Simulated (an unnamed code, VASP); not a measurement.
BAs: VASP beside the unnamed code

INCAR

```
PREC = Accurate
ENCUT = 600
EDIFF = 1E-6
ISMEAR = -1
SIGMA = 0.05
LREAL = F
LASPH = T
NELM = 100
ALGO = Normal
ISIF = 3
LWAVE = F
LCHARG = F
GGA = RP
IVDW = 13
IBRION = 2
NSW = 60
EDIFFG = -0.01
```

File KPOINTS:

```
regular mesh
0
Gamma
  12 8 6
```

The input POSCAR:

```
BAs
1.0
    2.1275493300      0.0000000000      0.0000000000
    0.0000000000      3.1740629400      0.0000000000
    0.0000000000      0.0000000000      4.9509801800
B As
1 1
Direct
    0.0000000000      0.5000000000      0.0000000000
    0.5000000000      0.5000000000      0.5000000000
```

The input input.yaml:

```yaml
crystal:
  lattice:
    - [2.12754933, 0.0, 0.0]
    - [0.0, 3.17406294, 0.0]
    - [0.0, 0.0, 4.95098018]
  atoms:
    - { symbol: B, position: [0.0, 0.5, 0.0] }
    - { symbol: As, position: [0.5, 0.5, 0.5] }
hamiltonian:
  xc: rpbe
  pseudopotentials: { kind: paw }
  dispersion: d4
kpoints:
  mp_grid: { grid: [12, 8, 6] }
scf:
  occupations: { method: fermi_dirac, width: 0.05 }
output:
  forces: true
  stress: true
  eigenvalues: true
  write_density: true
  write_potential: true
  elf: true
  volumetric_format: npy
relax:
  f_tol: 0.01
  max_steps: 40
  cell: { stress_tol: 0.05 }
```

Alike in both runs: task relaxation of cell and atoms; functional RPBE; dispersion D4; k mesh 12 × 8 × 6; occupations fermi-dirac, width 0.05 eV; no spin polarisation.

|  | VASP | unnamed code |
| --- | --- | --- |
| version | VASP 6.6.1 | unnamed code |
| potentials or method | VASP PAW PBE potentials, release 64 (B, As) | unnamed-code PAW |
| plane-wave cutoff (eV) | 600 | 420 |
| valence electrons in the cell | 8 | 18 |

The unnamed code gave:

* gap on the k mesh at the Fermi level, each at its own relaxed structure (eV): none
* relaxed volume (Å³/atom): 13.93
* relaxed cell length with the largest relative difference (Å): 4.274

What did VASP give for the same quantities?

gap on the k mesh at the Fermi level, each at its own relaxed structure (eV): none; relaxed volume (Å³/atom): 12.33; relaxed cell length with the largest relative difference (Å): 3.128.

VASP's potentials were made for PBE, not for RPBE. A gap of «none» marks a metal or a gap that the smearing closes. One of these differences is far larger than is usual between the two programs; its cause wasn't traced. VASP's potentials hold 8 valence electrons a cell and the unnamed code's 18, so a difference there can come from the potentials and not from the codes.

Noted on VASP's run: the volume moved by over 15 %. Noted on the unnamed code's run: the volume moved by over 15 %; the plane-wave basis is chosen anew once the cell has moved, so the energies of steps on either side of that aren't comparable.

Run times:

- unnamed code: 50 s of wall time on 2 threads of an Arm Neoverse V1, started by `dft run input.yaml --threads 2 --pin off --max-ram 5632MiB --backend cpu --events-out ev --progress --plain --runs-dir out`.

Each run was timed once on a shared host, so it is rough. The unnamed code's time covers its whole relaxation, of 21 steps. The unnamed code was a development build. These times show the scale of the cost.
